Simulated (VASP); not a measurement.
Input of a VASP 6.6.1 run:

Contents of INCAR:

```
SYSTEM = Ca2Ge3N
PREC = Accurate ; ENCUT = 1330
EDIFF = 1E-7 ; ISMEAR = 0
SIGMA = 0.1 ; LREAL = .False.
LASPH = .True. ; NELM = 120
ALGO = Normal ; ISIF = 3
LWAVE = .False. ; LCHARG = .False.
GGA = PE ; IBRION = 2
NSW = 90 ; EDIFFG = -0.04
GGA_COMPAT = .False. ; NELMIN = 4
```

File KPOINTS:

```
regular mesh
0
Gamma
  3 3 6
  0 0 0
```

The input POSCAR:

```
Ca2Ge3N
1.0
    5.8324084200      0.0000000000      0.0000000000
   -2.9162042100      5.0510138500      0.0000000000
    0.0000000000      0.0000000000      3.6585106200
Ca Ge N
2 3 1
Direct
    0.3333333300      0.6666666700      0.0000000000
    0.6666666700      0.3333333300      0.0000000000
    0.5000000000      0.0000000000      0.5000000000
    0.5000000000      0.5000000000      0.5000000000
    0.0000000000      0.5000000000      0.5000000000
    0.0000000000      0.0000000000      0.0000000000
```

Potentials or basis: VASP PAW PBE potentials, release 64 (Ca_sv, Ge_d, N_h).

Launch:

```bash
$ cat potpaw_PBE.64/Ca_sv/POTCAR potpaw_PBE.64/Ge_d/POTCAR potpaw_PBE.64/N_h/POTCAR > POTCAR
$ mpirun -np 1 vasp_std > vasp.out
```

Task: What does it give for the space group after relaxing (to 0.1 Å)?

Result: P6/mmm (No. 191).

Task: Predict the band gap on the k mesh.

Result: Zero (an odd number of electrons rules out a gap without spin polarisation).

Task: Predict the relaxed cell.

Result: a = 5.163 Å, b = 5.163 Å, c = 5.623 Å, α = 90.00°, β = 90.00°, γ = 120.00°.

Task: Predict the relaxed volume.

Result: 21.64 Å³/atom.

Final structure:
```
Ca Ge N
1.0
     5.16317    0.00000    0.00000
    -2.58158    4.47143    0.00000
     0.00000    0.00000    5.62293
Ca Ge N
2 3 1
Direct
  0.33333 0.66667 0.00000
  0.66667 0.33333 0.00000
  0.50000 0.00000 0.50000
  0.50000 0.50000 0.50000
  0.00000 0.50000 0.50000
  0.00000 0.00000 0.00000
```

Caveat: the k points lie up to 0.47 Å⁻¹ apart in the final cell, too coarse for converged energies and pressures of a metal; the volume moved by over 15 % at a fixed basis, so the end points are rough; an odd number of electrons without spin polarisation forces a metal; a magnetic or distorted state may lie lower.

Timing: the PBE cell relaxation behind this (6 atoms in its input) took 53 min (wall time) on one MPI rank of Intel Xeon Platinum 8259CL (Skylake/Cascade Lake). The host was shared with other jobs.
